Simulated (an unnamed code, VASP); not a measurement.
## One calculation of Zr2Cl, two programs

```
Zr Cl
1.0
     4.01396    0.00000    0.00000
     0.00000    4.01396    0.00000
     0.00000    0.00000    7.35001
Zr Cl
4 2
Direct
  0.50000 0.50000 0.00000
  0.00000 0.00000 0.00000
  0.50000 0.00000 0.37087
  0.00000 0.50000 0.62913
  0.50000 0.00000 0.73820
  0.00000 0.50000 0.26180
```

Change from the starting cell: species swapped into the Cu2As type (P4/nmm, No. 129).

Alike in both runs: functional PBE; k mesh 4 × 4 × 4; occupations gaussian, width 0.1 eV; no spin polarisation.

The unnamed code relaxed the structure, and its values are those at the end. VASP's run is a single point on that final structure, the one shown.

|  | VASP | unnamed code |
| --- | --- | --- |
| version | VASP 6.6.1 | unnamed code |
| potentials or method | VASP PAW PBE potentials, release 64 (Zr_sv, Cl) | scalar-relativistic, plane waves, PAW |
| plane-wave cutoff (eV) | 520 | 420 |
| valence electrons in the cell | 62 | 62 |

VASP gave:

```
gap on the k mesh at the Fermi level (eV) : none
pressure (GPa)                            : 0.4
rms of the force components (eV/Å)        : 0.013
```

Problem. Estimate the unnamed code's values.

Solution. gap on the k mesh at the Fermi level (eV): none; pressure (GPa): 0.2; rms of the force components (eV/Å): 0.010.

A gap of «none» marks a metal or a gap that the smearing closes. With one functional, cell and mesh, what is left measures potentials, basis and numerics.

The k mesh is coarse, so the values compare programs but aren't converged.

How long it took:

|  | unnamed code | VASP |
| --- | --- | --- |
| wall time | 89 s | not given |
| run on | 1 thread | 1 core |
| processor | Intel Xeon at 2.5 GHz (Skylake/Cascade Lake) | Intel Xeon Platinum 8259CL (Skylake/Cascade Lake) |
| launch command | `dft run input.yaml --threads 1 --pin off --max-ram 2560MiB --backend cpu --events-out ev --progress --plain --runs-dir out` | `mpirun -np 1 vasp_std > vasp.out` |

Each time is that of a single run on a shared host, so it is rough. The unnamed code's time covers its whole relaxation, of 8 steps. The unnamed code was a development build. These times show the scale of the cost.
